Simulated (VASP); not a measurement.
# C in VASP: single point with PBEsol

Aim: the single point of C with PBEsol.

All numbers are computed with VASP 6.6.1; they aren't measurements. Logs are shortened: lines on timing, memory, paths and dates and some standing lists are left out, and cuts for length are marked.

### 1 The cell of the first run

The cell holds a sheet with vacuum, 2 atoms: a = 2.455 Å, b = 2.455 Å, c = 16.000 Å, α = 90.00°, β = 90.00°, γ = 120.00°.

### 2 Single point, PBEsol

Contents of INCAR:

```
SYSTEM = C
PREC     = Accurate       ! precision mode
ENCUT    = 520            ! plane-wave cutoff, eV
EDIFF    = 1E-6           ! SCF threshold, eV
ISMEAR   = 0              ! smearing method
SIGMA    = 0.03           ! smearing width, eV
LREAL    = .FALSE.        ! projectors in reciprocal space
LASPH    = .TRUE.         ! aspherical terms in the spheres
NELM     = 120            ! most SCF steps
ALGO     = Normal         ! electronic algorithm
ISIF     = 2              ! what is computed and relaxed
LWAVE    = .FALSE.        ! write WAVECAR
LCHARG   = .FALSE.        ! write CHGCAR
LDIPOL   = .TRUE.       
IDIPOL   = 3            
DIPOL    = 0.5 0.5 0.500
GGA      = PS             ! functional
NBANDS   = 11             ! bands
GGA_COMPAT= .FALSE.      
NELMDL   = -8
```

Contents of KPOINTS:

```
Automatic mesh
0
G
  18 18 1
  0 0 0
```

Contents of POSCAR:

```
C
1.0
    2.4551590427      0.0000000000      0.0000000000
   -1.2275795213      2.1262301013      0.0000000000
    0.0000000000      0.0000000000     16.0000000000
C
2
Direct
    0.3333333333      0.6666666667      0.5000000000
    0.6666666667      0.3333333333      0.5000000000
```

Potentials or basis: VASP PAW PBE potentials, release 64 (C).

On the command line:

```sh
> cat potpaw_PBE.64/C/POTCAR > POTCAR
> mpirun -np 1 vasp_std > vasp.out
```

OUTCAR:

```text
SYSTEM = C
   PREC = Accurate
   ENCUT = 520
   EDIFF = 1E-6
   ISMEAR = 0
   LREAL = .FALSE.
   LASPH = .TRUE.
   NELM = 120
   ISIF = 2
   GGA = PS
   NELMDL = -8

 ion  position               nearest neighbor table
   1  0.333  0.667  0.500-   2 1.42   2 1.42   2 1.42
   2  0.667  0.333  0.500-   1 1.42   1 1.42   1 1.42

  LATTYP: Found a hexagonal cell.
 ALAT       =     2.4551590427
 C/A-ratio  =     6.5168894242

  Lattice vectors:

 A1 = (   2.4551590427,   0.0000000000,   0.0000000000)
 A2 = (  -1.2275795213,   2.1262301013,   0.0000000000)
 A3 = (   0.0000000000,   0.0000000000,  16.0000000000)

Analysis of symmetry for initial positions (statically):
=====================================================================
 Subroutine PRICEL returns:
 Original cell was already a primitive cell.

 Routine SETGRP: Setting up the symmetry group for a
 hexagonal supercell.

 Subroutine GETGRP returns: Found 24 space group operations
 (whereof 24 operations were pure point group operations)
 out of a pool of 24 trial point group operations.

The static configuration has the point symmetry D_6h.

Analysis of symmetry for dynamics (positions and initial velocities):
=====================================================================
 Subroutine PRICEL returns:
 Original cell was already a primitive cell.

 Routine SETGRP: Setting up the symmetry group for a
 hexagonal supercell.

 Subroutine GETGRP returns: Found 24 space group operations
 (whereof 24 operations were pure point group operations)
 out of a pool of 24 trial point group operations.

The dynamic configuration has the point symmetry D_6h.

 Subroutine INISYM returns: Found 24 space group operations
 (whereof 24 operations are pure point group operations),
 and found     1 'primitive' translations

----------------------------------------------------------------------------------------

                                     Primitive cell

  volume of cell :      83.5237

  direct lattice vectors                    reciprocal lattice vectors
     2.455159043  0.000000000  0.000000000     0.407305589  0.235157991  0.000000000
    -1.227579521  2.126230101  0.000000000     0.000000000  0.470315983  0.000000000
     0.000000000  0.000000000 16.000000000     0.000000000  0.000000000  0.062500000

  length of vectors
     2.455159043  2.455159043 16.000000000     0.470315983  0.470315983  0.062500000

  position of ions in fractional coordinates (direct lattice)
     0.333333333  0.666666667  0.500000000
     0.666666667  0.333333333  0.500000000

  ion indices of the primitive-cell ions
   primitive index   ion index
                 1           1
                 2           2

----------------------------------------------------------------------------------------

 KPOINTS: Automatic mesh

Automatic generation of k-mesh.
 Grid dimensions read from file:
 generate k-points for:   18   18    1

 Generating k-lattice:

  Cartesian coordinates                     Fractional coordinates (reciprocal lattice)
     0.022628088  0.013064333  0.000000000     0.055555556  0.000000000  0.000000000
     0.000000000  0.026128666  0.000000000     0.000000000  0.055555556  0.000000000
     0.000000000  0.000000000  0.062500000     0.000000000  0.000000000  1.000000000

  Length of vectors
     0.026128666  0.026128666  0.062500000

  Shift w.r.t. Gamma in fractional coordinates (k-lattice)
     0.000000000  0.000000000  0.000000000

 Subroutine IBZKPT returns following result:
 ===========================================

 Found     37 irreducible k-points:

 Following reciprocal coordinates:
            Coordinates               Weight
  0.000000  0.000000  0.000000      1.000000
  0.055556  0.000000  0.000000      6.000000
  0.111111  0.000000  0.000000      6.000000
  0.166667 -0.000000  0.000000      6.000000
  0.222222 -0.000000  0.000000      6.000000
  0.277778  0.000000  0.000000      6.000000
[... 16 lines left out ...]
  0.333333  0.111111  0.000000     12.000000
  0.388889  0.111111  0.000000     12.000000
 [... further k-points ...]
   k-points           NKPTS =     37   k-points in BZ     NKDIM =     37   number of bands    NBANDS=     11
   number of dos      NEDOS =    301   number of ions     NIONS =      2
   total plane-waves  NPLWV =  38880
   dimension x,y,z NGX =    18 NGY =   18 NGZ =  120
   dimension x,y,z NGXF=    36 NGYF=   36 NGZF=  240
   ions per type =               2
   NGX,Y,Z   is equivalent  to a cutoff of  12.19, 12.19, 12.47 a.u.
   NGXF,Y,Z  is equivalent  to a cutoff of  24.38, 24.38, 24.94 a.u.
 SYSTEM =  C
   PREC   = accura    normal or accurate (medium, high low for compatibility)
   ISTART =      0    job   : 0-new  1-cont  2-samecut
   ICHARG =      2    charge: 1-file 2-atom 10-const
   ISPIN  =      1    spin polarized calculation?
   LNONCOLLINEAR =      F non collinear calculations
   LSORBIT =      F    spin-orbit coupling
   LASPH  =      T    aspherical Exc in radial PAW
   ENCUT  =  520.0 eV  38.22 Ry    6.18 a.u.   4.56  4.56 29.75*2*pi/ulx,y,z
   NELM   =    120;   NELMIN=  2; NELMDL= -8     # of ELM steps
   EDIFF  = 0.1E-05   stopping-criterion for ELM
   LREAL  =      F    real-space projection
   EDIFFG = 0.1E-04   stopping-criterion for IOM
   NSW    =      0    number of steps for IOM
   IBRION =     -1    ionic relax: 0-MD 1-quasi-New 2-CG
   NFREE  =      0    steps in history (QN), initial steepest desc. (CG)
   ISIF   =      2    stress and relaxation
   ISYM   =      2    0-nonsym 1-usesym 2-fastsym
   POTIM  = 0.5000    time-step for ionic-motion
   TEBEG  =    0.0;   TEEND  =   0.0 temperature during run
   PSTRESS=    0.0 pullay stress
   NELECT =       8.0000    total number of electrons
   NUPDOWN=      -1.0000    fix difference up-down
   EMIN   =  10.00;   EMAX   =-10.00  energy-range for DOS
   EFERMI =   0.00;   METHOD = LEGACY
   ISMEAR =     0;   SIGMA  =   0.03  broadening in eV -4-tet -1-fermi 0-gaus
   EFERMI_NEDOS =   21; number of points for ismear=-14 and -15
   IALGO  =     38    algorithm
   IMIX   =      4    mixing-type and parameters
     AMIX     =   0.40;   BMIX     =  1.00
     AMIX_MAG =   1.60;   BMIX_MAG =  1.00
  volume/ion in A,a.u.               =      41.76       281.82
  Fermi-wavevector in a.u.,A,eV,Ry     =   0.749034  1.415469  7.633575  0.561052
  Thomas-Fermi vector in A             =   1.845460
   LORBIT       =      0    0 simple, 1 ext, 2 COOP (PROOUT), +10 PAW based schemes
   GGA     = PS    functional components
   LHFCALC =     F    Hartree Fock is set to
   AEXX    =    0.0000 exact exchange contribution
   IVDW    =     0    specifies the selected vdW correction
   LEPSILON=     F    determine dielectric tensor
   LRPA    =     F    only Hartree local field effects (RPA)
 non-spin polarized calculation
 Gauss-broadening in eV      SIGMA  =   0.03
  energy-cutoff  :      520.00
  volume of cell :       83.52
 maximum number of plane-waves:      2286
   NGX =  9   NGY =  9   NGZ = 59

 number of electron       7.9999997 magnetization

 dipolmoment           0.000000      0.000000     -0.000000 electrons x Angstroem

 Free energy of the ion-electron system (eV)
  ---------------------------------------------------
  ext. energy  EPLUGINS =         0.00000000
  ---------------------------------------------------
  free energy    TOTEN  =       -19.28132925 eV

  energy without entropy =      -19.28112029  energy(sigma->0) =      -19.28122477

 E-fermi :  -2.3999     XC(G=0):  -2.6956

 val. band max:       -2.3999191423   @ k =   0.3333   0.3333   0.0000
 cond. band min:      -2.3999191378   @ k =   0.3333   0.3333   0.0000
 fundamental gap:      0.0000000044
 Fermi energy:        -2.3999191402

 k-point     1 :       0.0000    0.0000    0.0000
  band No.  band energies     occupation
      1     -21.9901      2.00000
      2     -10.1380      2.00000
      3      -5.4008      2.00000
      4      -5.4008      2.00000
      5       0.9553      0.00000
      6       1.8385      0.00000
      7       2.2412      0.00000
      8       3.9082      0.00000
      9       4.5201      0.00000
     10       5.9692      0.00000
     11       5.9692      0.00000

 k-point     2 :       0.0556    0.0000    0.0000
  band No.  band energies     occupation
      1     -21.9165      2.00000
      2     -10.0497      2.00000
      3      -5.6999      2.00000
      4      -5.5608      2.00000
      5       1.0550      0.00000
      6       1.9395      0.00000
      7       2.3431      0.00000
      8       4.0087      0.00000
      9       4.6190      0.00000
     10       6.0076      0.00000
     11       6.2903      0.00000

 k-point     3 :       0.1111    0.0000    0.0000
  band No.  band energies     occupation
      1     -21.6962      2.00000
      2      -9.7857      2.00000
      3      -6.5218      2.00000
      4      -5.9852      2.00000
      5       1.3541      0.00000
      6       2.2422      0.00000
      7       2.6487      0.00000
      8       4.3097      0.00000
      9       4.9152      0.00000
     10       6.0528      0.00000
     11       7.1939      0.00000
[... 267 lines left out ...]
 k-point    23 :       0.3333    0.1111    0.0000
  band No.  band energies     occupation
      1     -18.2610      2.00000
      2     -13.3343      2.00000
      3      -9.4441      2.00000
      4      -5.8826      2.00000
      5       0.9467      0.00000
      6       6.0849      0.00000
      7       6.4956      0.00000
      8       7.0218      0.00000
      9       7.5439      0.00000
     10       9.0092      0.00000
     11       9.7246      0.00000

 k-point    24 :       0.3889    0.1111    0.0000
  band No.  band energies     occupation
      1     -17.2527      2.00000
      2     -14.6443      2.00000
      3      -9.6703      2.00000
      4      -4.9681      2.00000
      5      -0.2631      0.00000
      6       6.3491      0.00000
      7       7.5860      0.00000
      8       8.4407      0.00000
      9       9.0654      0.00000
     10      10.2831      0.00000
     11      10.8768      0.00000

 [... further k-points ...]

------------------------ aborting loop because EDIFF is reached ----------------------------------------

 vacuum level on the upper side and lower side of the slab       (xc-potential included)        -0.191        -0.191

  FORCE on cell =-STRESS in cart. coord.  units (eV):
  Direction    XX          YY          ZZ          XY          YZ          ZX
  --------------------------------------------------------------------------------------
  -------------------------------------------------------------------------------------
  Total        0.3226801      0.3226801     -0.0104426      0.0000000     -0.0000000     -0.0000000
  in kB        6.1897469      6.1897469     -0.2003138      0.0000000     -0.0000000     -0.0000000
  external PRESSURE =       4.0597267 kB  Pullay stress =       0.0000000 kB

 VOLUME and BASIS-vectors are now :
 -----------------------------------------------------------------------------
  energy-cutoff  :      520.00
  volume of cell :       83.52
      direct lattice vectors                 reciprocal lattice vectors
     2.455159043  0.000000000  0.000000000     0.407305589  0.235157991  0.000000000
    -1.227579521  2.126230101  0.000000000     0.000000000  0.470315983  0.000000000
     0.000000000  0.000000000 16.000000000     0.000000000  0.000000000  0.062500000

 POSITION                                       TOTAL-FORCE (eV/Angst)
 -----------------------------------------------------------------------------------
     -0.00000      1.41749      8.00000         0.000000      0.000000      0.000000
      1.22758      0.70874      8.00000        -0.000000      0.000000      0.000000
 -----------------------------------------------------------------------------------
    total drift:                                0.000000     -0.000000     -0.000000

  FREE ENERGIE OF THE ION-ELECTRON SYSTEM (eV)
  ---------------------------------------------------
  free  energy   TOTEN  =       -19.2813292500 eV

  energy  without entropy=      -19.2811202909  energy(sigma->0) =      -19.28122477

 vacuum level on the upper side and lower side of the slab         1.795         1.795
```

It took 44 s on 1 thread of Intel Xeon 8481C, shared host; peak memory 0.19 GiB.

What came out:

```
Free energy            : -19.2813 eV
Band gap on the k mesh : zero (filled and empty bands touch)
```

Caveat: the PAW data sets were made with another functional, which shifts forces and pressure a little.
